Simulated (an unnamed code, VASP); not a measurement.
## One calculation of BaO, two programs

The input INCAR:

```
ALGO = Normal
EDIFF = 1E-8
ENCUT = 520
GGA_COMPAT = F
ISIF = 2
ISMEAR = -1
LASPH = T
LCHARG = F
LEFG = T
LREAL = F
LWAVE = F
NBANDS = 15
NELM = 120
PREC = Accurate
SIGMA = 0.02
```

File KPOINTS:

```
k-points
0
Gamma
  8 8 8
```

File POSCAR:

```
BaO
1.0
    0.0000000000      2.7500000000      2.8050000000
    2.7500000000      0.0000000000      2.8050000000
    2.7500000000      2.7500000000      0.0000000000
Ba O
1 1
Direct
    0.0000000000      0.0000000000      0.0000000000
    0.5000000000      0.5000000000      0.5000000000
```

Input for the unnamed code:

```yaml
crystal:
  lattice:
    - [0.0, 2.75, 2.805]
    - [2.75, 0.0, 2.805]
    - [2.75, 2.75, 0.0]
  atoms:
    - { symbol: Ba, position: [0.0, 0.0, 0.0] }
    - { symbol: O, position: [0.5, 0.5, 0.5] }
kpoints:
  mp_grid: { grid: [8, 8, 8] }
scf:
  occupations: { method: fermi_dirac, width: 0.02 }
hamiltonian:
  xc: lda
  pseudopotentials: { kind: all_electron, datasets: crystal }
output:
  forces: true
  stress: true
  eigenvalues: true
  efg: { contact_densities: true }
```

Change from the starting cell: zz strain of +2 %, crystal datasets.

Alike in both runs: task electric field gradients; functional LDA; k mesh 8 × 8 × 8; occupations fermi-dirac, width 0.02 eV; no spin polarisation.

|  | VASP | unnamed code |
| --- | --- | --- |
| version | VASP 6.6.1 | unnamed code |
| potentials or method | VASP PAW LDA potentials, release 64 (Ba_sv, O), cutoff 520 eV | all-electron PAW with datasets made for the crystal, scalar-relativistic |

```tsv
	VASP	unnamed code	unnamed code less VASP
gap on the k mesh at the Fermi level (eV)	1.76	1.84	+0.081
pressure (GPa)	-2.3	-4.2	-1.82
traceless stress, the component that is largest in VASP (GPa)	-1.18	-0.88	+0.298
size of Vzz on the site where it differs most (V/Å²)	32.0	29.8	-2.25
```

LDA's correlation is that of Perdew and Zunger in VASP and of Perdew and Wang (1992) in the unnamed code. The unnamed code ran all-electron here, and VASP with PAW potentials.

Neither program's run includes spin-orbit coupling.

How long it took:

- unnamed code: 9.6 s of wall time on 1 thread of an Intel Xeon Platinum 8488C (Sapphire Rapids), started by `dft run input.yaml --threads 1 --pin off --max-ram 3072MiB --backend cpu --events-out ev --progress --plain --runs-dir out`.

Each run was timed once on a shared host, so it is rough. A time includes anything else that the run computed. The unnamed code was a development build. These times show the scale of the cost.
